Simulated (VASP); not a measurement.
# Cd (Fm-3m) in VASP: notebook

The runs below take Cd through single point, with PBE.

All numbers are computed with VASP 6.6.1; they aren't measurements. Logs are shortened: lines on timing, memory, paths and dates and some standing lists are left out, and cuts for length are marked.

### Step 1. The cell of the first run

It takes space group Fm-3m (No. 225, cubic). The conventional cell has a = 4.499 Å, b = 4.499 Å, c = 4.499 Å, α = 90.00°, β = 90.00°, γ = 90.00°. Within 4.2 Å of Cd (site symmetry m-3m) lie 12 Cd at 3.18 Å.

This isn't the form of Cd at room conditions, which is hcp.

### Step 2. Single point, PBE

INCAR reads:

```
SYSTEM = Cd
PREC = Accurate ; ENCUT = 520
EDIFF = 1E-6 ; ISMEAR = -1
SIGMA = 0.03 ; LREAL = .FALSE.
LASPH = .TRUE. ; NELM = 60
ALGO = Normal ; ISIF = 2
LWAVE = .FALSE. ; LCHARG = .FALSE.
GGA = PE ; NBANDS = 12
```

KPOINTS reads:

```
regular mesh
0
G
  14 14 14
  0 0 0
```

POSCAR reads:

```
Cd
1.0
    0.0000000000      2.2495245340      2.2495245340
    2.2495245340      0.0000000000      2.2495245340
    2.2495245340      2.2495245340      0.0000000000
Cd
1
Direct
    0.0000000000      0.0000000000      0.0000000000
```

Potentials or basis: VASP PAW PBE potentials, release 64 (Cd).

The run is started by

```sh
$ cat potpaw_PBE.64/Cd/POTCAR > POTCAR
$ mpirun -np 1 vasp_std > vasp.out
```

OUTCAR:

```text
SYSTEM = Cd
   PREC = Accurate
   ENCUT = 520
   EDIFF = 1E-6
   ISMEAR = -1
   LREAL = .FALSE.
   LASPH = .TRUE.
   NELM = 60
   ISIF = 2
   GGA = PE

 ion  position               nearest neighbor table
   1  0.000  0.000  0.000-

  LATTYP: Found a face centered cubic cell.
 ALAT       =     4.4990490680

  Lattice vectors:

 A1 = (   0.0000000000,   2.2495245340,   2.2495245340)
 A2 = (   2.2495245340,   0.0000000000,   2.2495245340)
 A3 = (   2.2495245340,   2.2495245340,   0.0000000000)

Analysis of symmetry for initial positions (statically):
=====================================================================
 Subroutine PRICEL returns:
 Original cell was already a primitive cell.

 Routine SETGRP: Setting up the symmetry group for a
 face centered cubic supercell.

 Subroutine GETGRP returns: Found 48 space group operations
 (whereof 48 operations were pure point group operations)
 out of a pool of 48 trial point group operations.

The static configuration has the point symmetry O_h .

Analysis of symmetry for dynamics (positions and initial velocities):
=====================================================================
 Subroutine PRICEL returns:
 Original cell was already a primitive cell.

 Routine SETGRP: Setting up the symmetry group for a
 face centered cubic supercell.

 Subroutine GETGRP returns: Found 48 space group operations
 (whereof 48 operations were pure point group operations)
 out of a pool of 48 trial point group operations.

The dynamic configuration has the point symmetry O_h .

 Subroutine INISYM returns: Found 48 space group operations
 (whereof 48 operations are pure point group operations),
 and found     1 'primitive' translations

----------------------------------------------------------------------------------------

                                     Primitive cell

  volume of cell :      22.7668

  direct lattice vectors                    reciprocal lattice vectors
     0.000000000  2.249524534  2.249524534    -0.222269192  0.222269192  0.222269192
     2.249524534  0.000000000  2.249524534     0.222269192 -0.222269192  0.222269192
     2.249524534  2.249524534  0.000000000     0.222269192  0.222269192 -0.222269192

  length of vectors
     3.181308105  3.181308105  3.181308105     0.384981533  0.384981533  0.384981533

  position of ions in fractional coordinates (direct lattice)
     0.000000000  0.000000000  0.000000000

  ion indices of the primitive-cell ions
   primitive index   ion index
                 1           1

----------------------------------------------------------------------------------------

 KPOINTS: regular mesh

Automatic generation of k-mesh.
 Grid dimensions read from file:
 generate k-points for:   14   14   14

 Generating k-lattice:

  Cartesian coordinates                     Fractional coordinates (reciprocal lattice)
    -0.015876371  0.015876371  0.015876371     0.071428571  0.000000000  0.000000000
     0.015876371 -0.015876371  0.015876371     0.000000000  0.071428571  0.000000000
     0.015876371  0.015876371 -0.015876371     0.000000000  0.000000000  0.071428571

  Length of vectors
     0.027498681  0.027498681  0.027498681

  Shift w.r.t. Gamma in fractional coordinates (k-lattice)
     0.000000000  0.000000000  0.000000000

 Subroutine IBZKPT returns following result:
 ===========================================

 Found    104 irreducible k-points:

 Following reciprocal coordinates:
            Coordinates               Weight
  0.000000  0.000000  0.000000      1.000000
  0.071429  0.000000  0.000000      8.000000
  0.142857  0.000000  0.000000      8.000000
  0.214286  0.000000  0.000000      8.000000
  0.285714  0.000000  0.000000      8.000000
  0.357143  0.000000  0.000000      8.000000
[... 16 lines left out ...]
  0.214286  0.142857  0.000000     24.000000
  0.285714  0.142857  0.000000     24.000000
 [... further k-points ...]
   k-points           NKPTS =    104   k-points in BZ     NKDIM =    104   number of bands    NBANDS=     12
   number of dos      NEDOS =    301   number of ions     NIONS =      1
   total plane-waves  NPLWV =  13824
   dimension x,y,z NGX =    24 NGY =   24 NGZ =   24
   dimension x,y,z NGXF=    48 NGYF=   48 NGZF=   48
   ions per type =               1
   NGX,Y,Z   is equivalent  to a cutoff of  12.54, 12.54, 12.54 a.u.
   NGXF,Y,Z  is equivalent  to a cutoff of  25.08, 25.08, 25.08 a.u.
 SYSTEM =  Cd
   PREC   = accura    normal or accurate (medium, high low for compatibility)
   ISTART =      0    job   : 0-new  1-cont  2-samecut
   ICHARG =      2    charge: 1-file 2-atom 10-const
   ISPIN  =      1    spin polarized calculation?
   LNONCOLLINEAR =      F non collinear calculations
   LSORBIT =      F    spin-orbit coupling
   LASPH  =      T    aspherical Exc in radial PAW
   ENCUT  =  520.0 eV  38.22 Ry    6.18 a.u.   5.92  5.92  5.92*2*pi/ulx,y,z
   NELM   =     60;   NELMIN=  2; NELMDL= -5     # of ELM steps
   EDIFF  = 0.1E-05   stopping-criterion for ELM
   LREAL  =      F    real-space projection
   EDIFFG = 0.1E-04   stopping-criterion for IOM
   NSW    =      0    number of steps for IOM
   IBRION =     -1    ionic relax: 0-MD 1-quasi-New 2-CG
   NFREE  =      0    steps in history (QN), initial steepest desc. (CG)
   ISIF   =      2    stress and relaxation
   ISYM   =      2    0-nonsym 1-usesym 2-fastsym
   POTIM  = 0.5000    time-step for ionic-motion
   TEBEG  =    0.0;   TEEND  =   0.0 temperature during run
   PSTRESS=    0.0 pullay stress
   NELECT =      12.0000    total number of electrons
   NUPDOWN=      -1.0000    fix difference up-down
   EMIN   =  10.00;   EMAX   =-10.00  energy-range for DOS
   EFERMI =   0.00;   METHOD = LEGACY
   ISMEAR =    -1;   SIGMA  =   0.03  broadening in eV -4-tet -1-fermi 0-gaus
   EFERMI_NEDOS =   21; number of points for ismear=-14 and -15
   IALGO  =     38    algorithm
   IMIX   =      4    mixing-type and parameters
     AMIX     =   0.40;   BMIX     =  1.00
     AMIX_MAG =   1.60;   BMIX_MAG =  1.00
  volume/ion in A,a.u.               =      22.77       153.64
  Fermi-wavevector in a.u.,A,eV,Ry     =   1.322415  2.499002 23.793625  1.748782
  Thomas-Fermi vector in A             =   2.452098
   LORBIT       =      0    0 simple, 1 ext, 2 COOP (PROOUT), +10 PAW based schemes
   GGA     = PE    functional components
[... 5 lines left out ...]
 non-spin polarized calculation
  energy-cutoff  :      520.00
  volume of cell :       22.77
 maximum number of plane-waves:       624
   NGX = 11   NGY = 11   NGZ = 11

 number of electron      11.9999992 magnetization

 Free energy of the ion-electron system (eV)
  ---------------------------------------------------
  ext. energy  EPLUGINS =         0.00000000
  ---------------------------------------------------
  free energy    TOTEN  =        -0.74721972 eV

  energy without entropy =       -0.74683319  energy(sigma->0) =       -0.74702646

 E-fermi :   2.5058     XC(G=0): -10.7660

 val. band max:        2.3560384676   @ k =  -0.4286   0.4286   0.0000
 cond. band min:       2.5270542416   @ k =   0.5000   0.1429   0.0000
 fundamental gap:      0.1710157740
 Fermi energy:         2.5057598572

 k-point     1 :       0.0000    0.0000    0.0000
  band No.  band energies     occupation
      1      -6.4913      2.00000
      2      -6.4913      2.00000
      3      -6.4913      2.00000
      4      -6.0781      2.00000
      5      -6.0781      2.00000
      6      -5.9415      2.00000
      7      16.2831      0.00000
      8      17.0728      0.00000
      9      17.0728      0.00000
     10      17.0728      0.00000
     11      20.3795      0.00000
     12      20.3795      0.00000

 k-point     2 :       0.0714    0.0000    0.0000
  band No.  band energies     occupation
      1      -6.5041      2.00000
      2      -6.4718      2.00000
      3      -6.4717      2.00000
      4      -6.0825      2.00000
      5      -6.0825      2.00000
      6      -5.8119      2.00000
      7      15.1988      0.00000
      8      16.4815      0.00000
      9      16.8592      0.00000
     10      16.8592      0.00000
     11      20.7477      0.00000
     12      20.7480      0.00000

 k-point     3 :       0.1429    0.0000    0.0000
  band No.  band energies     occupation
      1      -6.5570      2.00000
      2      -6.4271      2.00000
      3      -6.4271      2.00000
      4      -6.0839      2.00000
      5      -6.0839      2.00000
      6      -5.4041      2.00000
      7      12.5710      0.00000
      8      16.3957      0.00000
      9      16.3957      0.00000
     10      16.4404      0.00000
     11      20.6664      0.00000
     12      21.5233      0.00000
[... 286 lines left out ...]
 k-point    23 :       0.2143    0.1429    0.0000
  band No.  band energies     occupation
      1      -6.6510      2.00000
      2      -6.3208      2.00000
      3      -6.2945      2.00000
      4      -6.2914      2.00000
      5      -5.9809      2.00000
      6      -4.7085      2.00000
      7      11.9987      0.00000
      8      13.5290      0.00000
      9      14.9073      0.00000
     10      16.3161      0.00000
     11      16.4858      0.00000
     12      22.7071      0.00000

 k-point    24 :       0.2857    0.1429    0.0000
  band No.  band energies     occupation
      1      -6.6983      2.00000
      2      -6.3795      2.00000
      3      -6.2696      2.00000
      4      -6.2489      2.00000
      5      -5.9071      2.00000
      6      -3.9140      2.00000
      7       9.3938      0.00000
      8      12.9817      0.00000
      9      14.5510      0.00000
     10      15.0120      0.00000
     11      17.9939      0.00000
     12      22.2682      0.00000

 [... further k-points ...]

------------------------ aborting loop because EDIFF is reached ----------------------------------------

  FORCE on cell =-STRESS in cart. coord.  units (eV):
  Direction    XX          YY          ZZ          XY          YZ          ZX
  --------------------------------------------------------------------------------------
  -------------------------------------------------------------------------------------
  Total        0.0335052      0.0335052      0.0335052      0.0000000      0.0000000     -0.0000000
  in kB        2.3578754      2.3578754      2.3578754      0.0000000      0.0000000     -0.0000000
  external PRESSURE =       2.3578754 kB  Pullay stress =       0.0000000 kB

 VOLUME and BASIS-vectors are now :
 -----------------------------------------------------------------------------
  energy-cutoff  :      520.00
  volume of cell :       22.77
      direct lattice vectors                 reciprocal lattice vectors
     0.000000000  2.249524534  2.249524534    -0.222269192  0.222269192  0.222269192
     2.249524534  0.000000000  2.249524534     0.222269192 -0.222269192  0.222269192
     2.249524534  2.249524534  0.000000000     0.222269192  0.222269192 -0.222269192

 POSITION                                       TOTAL-FORCE (eV/Angst)
 -----------------------------------------------------------------------------------
      0.00000      0.00000      0.00000        -0.000000     -0.000000     -0.000000
 -----------------------------------------------------------------------------------
    total drift:                               -0.000000     -0.000000     -0.000000

  FREE ENERGIE OF THE ION-ELECTRON SYSTEM (eV)
  ---------------------------------------------------
  free  energy   TOTEN  =        -0.7472197231 eV

  energy  without entropy=       -0.7468331895  energy(sigma->0) =       -0.74702646
```

Wall time 31 s (1 thread of AMD EPYC 7R13, shared host); peak memory 0.12 GiB.

What came out:

```
Free energy            : -0.7472 eV
Pressure               : 0.2 GPa
Band gap on the k mesh : zero (bands 6 and 7 overlap by 2.78 eV)
```

### Step 3. Single point, PBE (23.45 Å³/atom)

This run uses another cell than the first one, of 23.45 Å³/atom.

INCAR reads:

```
SYSTEM = Cd
ALGO = Normal ; EDIFF = 1E-7
ENCUT = 520 ; GGA = PE
ISIF = 2 ; ISMEAR = -1
LASPH = .TRUE. ; LCHARG = .FALSE.
LREAL = .FALSE. ; LWAVE = .FALSE.
NBANDS = 12 ; NELM = 100
PREC = Accurate ; SIGMA = 0.03
```

KPOINTS reads:

```
k-points
0
G
  14 14 14
  0 0 0
```

POSCAR reads:

```
Cd
1.0
    0.0000000000      2.2717985027      2.2717985027
    2.2717985027      0.0000000000      2.2717985027
    2.2717985027      2.2717985027      0.0000000000
Cd
1
Direct
    0.0000000000      0.0000000000      0.0000000000
```

Potentials or basis: VASP PAW PBE potentials, release 64 (Cd).

The run is started by

```sh
$ cat potpaw_PBE.64/Cd/POTCAR > POTCAR
$ mpirun -np 1 vasp_std > vasp.out
```

Run time: 34 s. Hardware: 1 thread of AMD EPYC 7R13, shared host; peak memory 0.13 GiB.

It converged, with:

```
Free energy            : -0.7456 eV
Pressure               : -1.0 GPa
Band gap on the k mesh : zero (bands 6 and 7 overlap by 2.83 eV)
```

Levels at points of the mesh, in eV from the Fermi level:
```csv
k point,band 4,band 5,band 6,band 7,band 8,band 9
"(0.00, 0.00, 0.00)",-8.53,-8.53,-8.23,13.68,14.28,14.28
"(0.50, 0.00, 0.00)",-8.21,-8.21,-2.00,-1.38,11.95,11.95
"(0.50, 0.50, 0.00)",-8.13,-8.13,-0.58,1.17,6.59,6.59
```

The gap in the log of VASP goes by the Fermi energy; the results here count the filled bands.